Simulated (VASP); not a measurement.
Write the native input for VASP 6.6.1 that does the following.

| Property | Result |
| --- | --- |
| Task | single point |
| Functional | PBE |
| Potentials or basis | VASP PAW PBE potentials, release 64 (Mg, S) |
| Cutoff | 600 eV |
| k mesh | 4 × 4 × 4 |
| Occupations | gaussian, width 0.01 eV |
| Spin | no spin polarisation |
| Dipole correction | no |
| Further INCAR settings | ALGO = Normal; EDIFF = 1e-06; NBANDS = 11 |

The structure of MgS lies in POSCAR:

```
MgS
1.0
    0.0000000000      2.8308768389      2.8308768389
    2.8308768389      0.0000000000      2.8308768389
    2.8308768389      2.8308768389      0.0000000000
Mg S
1 1
Direct
    0.0000000000      0.0000000000      0.0000000000
    0.2500000000      0.2500000000      0.2500000000
```

These files were run (other wordings do the same):

INCAR

```
PREC = Accurate
ENCUT = 600
EDIFF = 1E-6
ISMEAR = 0
SIGMA = 0.01
LREAL = F
LASPH = T
NELM = 120
ALGO = Normal
ISIF = 2
LWAVE = F
LCHARG = T
GGA = PE
LELF = T
LVHAR = T
NBANDS = 11
GGA_COMPAT = F
```

KPOINTS

```
Automatic mesh
0
Gamma
  4 4 4
```

Potentials or basis: VASP PAW PBE potentials, release 64 (Mg, S).

Command:

```bash
$ cat potpaw_PBE.64/Mg/POTCAR potpaw_PBE.64/S/POTCAR > POTCAR
$ mpirun -np 1 vasp_std > vasp.out
```

Results of the run:

```
Pressure               : 1.0 GPa
Band gap on the k mesh : 3.45 eV, direct
```

Caveat: the k points lie up to 0.48 Å⁻¹ apart.

It took 16 s on 1 thread of Intel Xeon 8259CL (shared host), peak memory 0.17 GiB.
